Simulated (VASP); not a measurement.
Here is a VASP 6.6.1 calculation.

INCAR

```
ALGO = Normal
DIPOL = 0.5 0.5 0.492
EDIFF = 1E-6
ENCUT = 400
GGA = PS
GGA_COMPAT = False
IDIPOL = 3
ISIF = 2
ISMEAR = 0
LASPH = True
LCHARG = False
LDIPOL = True
LREAL = False
LWAVE = False
NBANDS = 50
NELM = 120
NELMDL = -8
PREC = Accurate
SIGMA = 0.1
```

File KPOINTS:

```
k-points
0
Gamma
  10 5 1
```

File POSCAR:

```
Mo3HS6
1.0
    3.1204068985      0.0000000000      0.0000000000
   -1.5602034492      6.1523257957      0.0000000000
    0.0000000000      0.0000000000     25.6597815141
S Mo H
6 3 1
Direct
    0.8927216587      0.7854433174      0.3312576919
    0.1715891272      0.3431782543      0.3824398182
    0.4248770516      0.8497541032      0.4354374436
    0.7047428115      0.4094654124      0.4861970894
    0.9628665561      0.9257405526      0.5411345583
    0.1730160878      0.3460381128      0.6172031673
    0.5321553930      0.0643107859      0.3568487551
    0.0634283179      0.1268429315      0.4560351157
    0.6028601598      0.2057221030      0.5588565878
    0.3396827545      1.1793714461      0.7560870746
```

Potentials or basis: VASP PAW PBE potentials, release 64 (S, Mo_sv, H).

Command:

```bash
$ cat potpaw_PBE.64/S/POTCAR potpaw_PBE.64/Mo_sv/POTCAR potpaw_PBE.64/H/POTCAR > POTCAR
$ mpirun -np 1 vasp_std > vasp.out
```

(1) Predict the largest force.

(2) Estimate the band gap on the k mesh.

Answers

(1) 4.014 eV/Å.

(2) zero (an odd number of electrons rules out a gap without spin polarisation).

Caveat: the PAW data sets were made with another functional, which shifts forces and pressure a little; an odd number of electrons without spin polarisation forces a metal; a magnetic or distorted state may lie lower.

Timing: the PBEsol single point behind this (10 atoms in its input) took 22 min of wall time on one MPI rank of virtual AMD Turin. The host was shared, so the time is rough.
